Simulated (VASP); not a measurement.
Set up this calculation in VASP 6.6.1, as the native input.

```
Task                               : single point
Functional                         : HSE06
Potentials or basis                : VASP PAW PBE potentials, release 64 (Ga_d, As)
Cutoff                             : 520 eV
k mesh                             : 6 × 6 × 6
Occupations                        : fermi-dirac, width 0.02 eV
Spin                               : no spin polarisation
Dipole correction                  : no
Grid for exact exchange (PRECFOCK) : Normal
Further INCAR settings             : ALGO = Normal; EDIFF = 1e-06; NBANDS = 16
Share of exact exchange            : 0.25
Screening parameter                : 0.2079 1/Å
```

The system is GaAs.

```
Ga As
1.0
     0.00000    2.84123    2.84123
     2.84123    0.00000    2.84123
     2.84123    2.84123    0.00000
Ga As
1 1
Direct
  0.00000 0.00000 0.00000
  0.25000 0.25000 0.25000
```

The input as run:

POSCAR

```
GaAs
1.0
    0.0000000000      2.8412347010      2.8412347010
    2.8412347010      0.0000000000      2.8412347010
    2.8412347010      2.8412347010      0.0000000000
Ga As
1 1
Direct
    0.0000000000      0.0000000000      0.0000000000
    0.2500000000      0.2500000000      0.2500000000
```

INCAR.step1

```
  PREC = Accurate
  ENCUT = 520
  EDIFF = 1E-5
  ISMEAR = -1
  SIGMA = 0.02
  LREAL = False
  LASPH = True
  NELM = 80
  ALGO = Normal
  ISIF = 2
  LWAVE = True
  LCHARG = False
  NBANDS = 16
  GGA = PE
```

INCAR.step2

```
  PREC = Accurate
  ENCUT = 520
  EDIFF = 1E-6
  ISMEAR = -1
  SIGMA = 0.02
  LREAL = False
  LASPH = True
  NELM = 80
  ALGO = Normal
  ISIF = 2
  LWAVE = False
  LCHARG = False
  GGA = PE
  LHFCALC = True
  HFSCREEN = 0.2079
  PRECFOCK = Normal
  NBANDS = 16
  ISTART = 1
```

KPOINTS

```
Automatic mesh
0
Gamma
  6 6 6
```

Potentials or basis: VASP PAW PBE potentials, release 64 (Ga_d, As).

The run is started by

```bash
$ cat potpaw_PBE.64/Ga_d/POTCAR potpaw_PBE.64/As/POTCAR > POTCAR
$ cp INCAR.step1 INCAR
$ mpirun -np 1 vasp_std > vasp.out
$ cp INCAR.step2 INCAR
$ mpirun -np 1 vasp_std > vasp.out
```

Results of the run:

| Property | Result |
| --- | --- |
| Pressure | -0.1 GPa |
| Band gap on the k mesh | 1.29 eV |

Caveat: the PAW data sets were made with another functional, which shifts forces and pressure a little.

It took 47 min on 1 thread of Intel(R) Xeon(R) Platinum 8259CL CPU @ 2.50GHz (Skylake/Cascade Lake), on a shared host, peak memory 0.3 GiB.
